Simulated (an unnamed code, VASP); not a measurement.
**Two plane-wave programs on TiSi**

```
Ti Si
1.0
    -3.60534    0.00000    0.00000
     0.00000    0.00000    3.79270
     0.00000    4.13258    0.00000
Ti Si
2 2
Direct
  0.08190 0.01956 0.57185
  0.48204 0.04526 0.98410
  0.58381 0.50666 0.49889
  0.85226 0.42851 0.94516
```

Change from the starting cell: all atoms moved at random, sigma 0.25 Å a component.

Alike in both runs: task single point; functional PBEsol; k mesh 10 × 10 × 8; occupations gaussian, width 0.15 eV; no spin polarisation.

|  | VASP | unnamed code |
| --- | --- | --- |
| version | VASP 6.6.1 | unnamed code |
| potentials or method | VASP PAW PBE potentials, release 64 (Ti_sv, Si) | scalar-relativistic, plane waves, PAW |
| plane-wave cutoff (eV) | 500 | 420 |
| valence electrons in the cell | 32 | 32 |

VASP gave:

| Item | Value |
| --- | --- |
| gap on the k mesh at the Fermi level (eV) | none |
| rms of the force components (eV/Å) | 4.383 |

Task: Estimate the unnamed code's values.

Result: gap on the k mesh at the Fermi level (eV): none; rms of the force components (eV/Å): 4.354.

VASP's potentials were made for PBE, not for PBEsol. Atom by atom the forces differ by 0.033 eV/Å (rms over components). A gap of «none» marks a metal or a gap that the smearing closes.

How long it took:

|  | VASP | unnamed code |
| --- | --- | --- |
| wall time | not given | 12 s |
| run on | 1 core | 1 thread |
| processor | virtual AMD Turin | AMD EPYC 9R45 (Zen 5) |
| launch command | `mpirun -np 1 vasp_std > vasp.out` | `dft run input.yaml --threads 1 --pin off --max-ram 2560MiB --backend cpu --events-out ev --progress --plain --runs-dir out` |

Each time is that of a single run on a shared host, so it is rough. A run may also have computed things that aren't shown. The unnamed code was a development build.
